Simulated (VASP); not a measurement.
Wanted: the native input for a VASP 6.6.1 run.

* Task: single point
* Functional: PBE
* Potentials or basis: VASP PAW PBE potentials, release 64 (C)
* Cutoff: 520 eV
* k mesh: 18 × 18 × 18
* Occupations: gaussian, width 0.01 eV
* Spin: no spin polarisation
* Dipole correction: no
* Further INCAR settings: ALGO = Normal; EDIFF = 1e-07; NBANDS = 11

The structure of C lies in POSCAR:

```
C
1.0
    1.2332696267      0.7120285510      4.2105576886
   -1.2332696267      0.7120285510      4.2105576886
    0.0000000000     -1.4240571019      4.2105576886
C
2
Direct
    0.1666605062      0.1666605062      0.1666605062
    0.8333394938      0.8333394938      0.8333394938
```

These files were run (other wordings do the same):

INCAR

```
SYSTEM = C
  ALGO = Normal
  EDIFF = 1E-7
  ENCUT = 520
  GGA = PE
  ISIF = 2
  ISMEAR = 0
  LASPH = .True.
  LCHARG = .True.
  LELF = .True.
  LREAL = .False.
  LVHAR = .True.
  LWAVE = .False.
  NBANDS = 11
  NELM = 100
  PREC = Accurate
  SIGMA = 0.01
```

KPOINTS

```
k-points
0
Gamma
  18 18 18
  0 0 0
```

Potentials or basis: VASP PAW PBE potentials, release 64 (C).

Launch:

```bash
$ cat potpaw_PBE.64/C/POTCAR > POTCAR
$ mpirun -np 1 vasp_std > vasp.out
```

It gave:

- Pressure: 0.4 GPa

Caveat: this functional lacks dispersion, which binds layers or chains, so the pressure and a relaxed spacing across them are unreliable.

Run time: 6.6 min on 1 thread of Intel(R) Xeon(R) 6975P-C (Granite Rapids) (shared host), peak memory 0.27 GiB.
